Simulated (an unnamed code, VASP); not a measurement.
# One calculation of LaO4, two programs

Contents of INCAR:

```
SYSTEM = LaO4
PREC     = Accurate       ! precision mode
ENCUT    = 520            ! plane-wave cutoff, eV
EDIFF    = 1E-6           ! SCF threshold, eV
ISMEAR   = 0              ! smearing method
SIGMA    = 0.1            ! smearing width, eV
LREAL    = .FALSE.        ! projectors in reciprocal space
LASPH    = .TRUE.         ! aspherical terms in the spheres
NELM     = 100            ! most SCF steps
ALGO     = Normal         ! electronic algorithm
ISIF     = 2              ! what is computed and relaxed
LWAVE    = .FALSE.        ! write WAVECAR
LCHARG   = .FALSE.        ! write CHGCAR
GGA      = PE             ! functional
NBANDS   = 26             ! bands
```

File KPOINTS:

```
Automatic mesh
0
G
  6 6 6
  0 0 0
```

Contents of POSCAR:

```
LaO4
1.0
    2.2093954500      1.2755950600      4.8602913100
   -2.2093954500      1.2755950600      4.8602913100
    0.0000000000     -2.5511901200      4.8602913100
La O
1 4
Direct
    0.0000000000      0.0000000000      0.0000000000
    0.0000000000      0.0000000000      0.5000000000
    0.5000000000      0.0000000000      0.0000000000
    0.0000000000      0.5000000000      0.0000000000
    0.5000000000      0.5000000000      0.5000000000
```

Input for the unnamed code:

```yaml
crystal:
  lattice:
    - [2.20939545, 1.27559506, 4.86029131]
    - [-2.20939545, 1.27559506, 4.86029131]
    - [0.0, -2.55119012, 4.86029131]
  atoms:
    - { symbol: La, position: [0.0, 0.0, 0.0] }
    - { symbol: O, position: [0.0, 0.0, 0.5] }
    - { symbol: O, position: [0.5, 0.0, 0.0] }
    - { symbol: O, position: [0.0, 0.5, 0.0] }
    - { symbol: O, position: [0.5, 0.5, 0.5] }
basis:
  ecutwfc: 420
kpoints:
  mp_grid: { grid: [6, 6, 6] }
hamiltonian:
  xc: pbe
scf:
  occupations: { method: gaussian, width: 0.1 }
  lower_state_search: "off"
output:
  forces: true
  stress: true
  eigenvalues: true
```

Alike in both runs: task single point; functional PBE; k mesh 6 × 6 × 6; occupations gaussian, width 0.1 eV; no spin polarisation.

|  | VASP | unnamed code |
| --- | --- | --- |
| version | VASP 6.6.1 | unnamed code |
| potentials or method | VASP PAW PBE potentials, release 64 (La, O) | scalar-relativistic, plane waves, PAW |
| plane-wave cutoff (eV) | 520 | 420 |
| valence electrons in the cell | 35 | 35 |

VASP gave:

| Property | Result |
| --- | --- |
| gap on the k mesh at the Fermi level (eV) | none |
| pressure (GPa) | -13.0 |
| traceless stress, the component that is largest in VASP (GPa) | -32.50 |

Task: Estimate the unnamed code's values.

Result: gap on the k mesh at the Fermi level (eV): none; pressure (GPa): -12.8; traceless stress, the component that is largest in VASP (GPa): -32.48.

A gap of «none» marks a metal or a gap that the smearing closes.

Spin-orbit coupling is off throughout.

How long it took:

|  | unnamed code | VASP |
| --- | --- | --- |
| wall time | 3.8 s | not given |
| run on | 1 thread | 1 core |
| processor | AMD EPYC 7R43 (Zen 3) | Intel Xeon Platinum 8259CL (Skylake/Cascade Lake) |
| launch command | `dft run input.yaml --threads 1 --pin off --max-ram 2560MiB --backend cpu --events-out ev --progress --plain --runs-dir out` | `mpirun -np 1 vasp_std > vasp.out` |

Each time is that of a single run on a shared host, so it is rough. A run may also have computed things that aren't shown. The unnamed code was a development build.
